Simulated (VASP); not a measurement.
Input of a VASP 6.6.1 run:

The input INCAR:

```
SYSTEM = In3Cu
ALGO = Normal
EDIFF = 1E-6
ENCUT = 600
GGA_COMPAT = .FALSE.
ISIF = 2
ISMEAR = -1
LASPH = .TRUE.
LCHARG = .TRUE.
LELF = .TRUE.
LREAL = .FALSE.
LVHAR = .TRUE.
LWAVE = .FALSE.
NBANDS = 33
NELM = 120
PREC = Accurate
SIGMA = 0.1
```

File KPOINTS:

```
k-points
0
G
  5 5 5
  0 0 0
```

POSCAR

```
In3Cu
1.0
    4.2406609174      0.0000000000      0.0000000000
    0.0000000000      4.2406609174      0.0000000000
    0.0000000000      0.0000000000      4.2406609174
Cu In
1 3
Direct
    0.0000000000      0.0000000000      0.0000000000
    0.0000000000      0.5000000000      0.5000000000
    0.5000000000      0.0000000000      0.5000000000
    0.5000000000      0.5000000000      0.0000000000
```

Potentials or basis: VASP PAW LDA potentials, release 64 (Cu, In_d).

The run is started by

```sh
$ cat potpaw_LDA.64/Cu/POTCAR potpaw_LDA.64/In_d/POTCAR > POTCAR
$ mpirun -np 1 vasp_std > vasp.out
```

(1) Predict the pressure.

(2) Estimate the band gap on the k mesh.

Answers

(1) 5.1 GPa.

(2) zero (bands 25 and 26 overlap by 3.22 eV).

Caveat: the cell stands under pressure; spin-orbit coupling is left out, which moves the levels of the heavy elements.

Run time: the LDA single point behind this (4 atoms in its input) took 34 s (wall time) on one MPI rank of Intel Xeon 8481C. The host was shared with other jobs.
